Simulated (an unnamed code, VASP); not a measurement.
**BaSi3 in VASP and in the unnamed code**

```
CELL_PARAMETERS angstrom
3.91478 -0.00904 -0.00071
-0.00904 4.11150 0.00045
-0.00142 0.00090 11.97604
ATOMIC_POSITIONS crystal
Ba 0.99111 0.03860 0.04265
Ba 0.99649 0.96046 0.54276
Si 0.99220 0.56433 0.27107
Si 0.49091 0.54446 0.89884
Si 0.48857 0.97158 0.27909
Si 0.99570 0.43424 0.77108
Si 0.49637 0.45477 0.39885
Si 0.49994 0.02763 0.77913
```

Change from the starting cell: atoms moved at random (sigma 0.05 Å), then relaxed.

Alike in both runs: functional PBE; k mesh 6 × 6 × 3; occupations gaussian, width 0.05 eV; no spin polarisation.

The unnamed code relaxed the structure, and its values are those at the end. VASP's run is a single point on that final structure, the one shown.

```csv
,VASP,unnamed code
version,VASP 6.6.1,unnamed code
potentials or method,"VASP PAW PBE potentials, release 64 (Ba_sv, Si), cutoff 520 eV","scalar-relativistic, plane waves, PAW"
valence electrons in the cell,44,44
```

The unnamed code gave:

| Item | Value |
| --- | --- |
| gap on the k mesh at the Fermi level (eV) | none |
| pressure (GPa) | 0.0 |
| rms of the force components (eV/Å) | 0.005 |

What did VASP give for the same quantities?

gap on the k mesh at the Fermi level (eV): none; pressure (GPa): 0.4; rms of the force components (eV/Å): 0.025.

A gap of «none» marks a metal or a gap that the smearing closes.

Spin-orbit coupling is off throughout.

Run times:

|  | VASP | unnamed code |
| --- | --- | --- |
| wall time | not given | 5.1 min |
| run on | 1 core | 2 threads |
| processor | Intel Xeon Platinum 8259CL (Skylake/Cascade Lake) | Arm Neoverse V2 |
| launch command | `mpirun -np 1 vasp_std > vasp.out` | `dft run input.yaml --threads 2 --pin off --max-ram 2662MiB --backend cpu --events-out ev --progress --plain --runs-dir out` |

Each run was timed once on a host shared with other jobs, which can slow it. The unnamed code's time covers its whole relaxation, of 17 steps. The unnamed code was a development build.
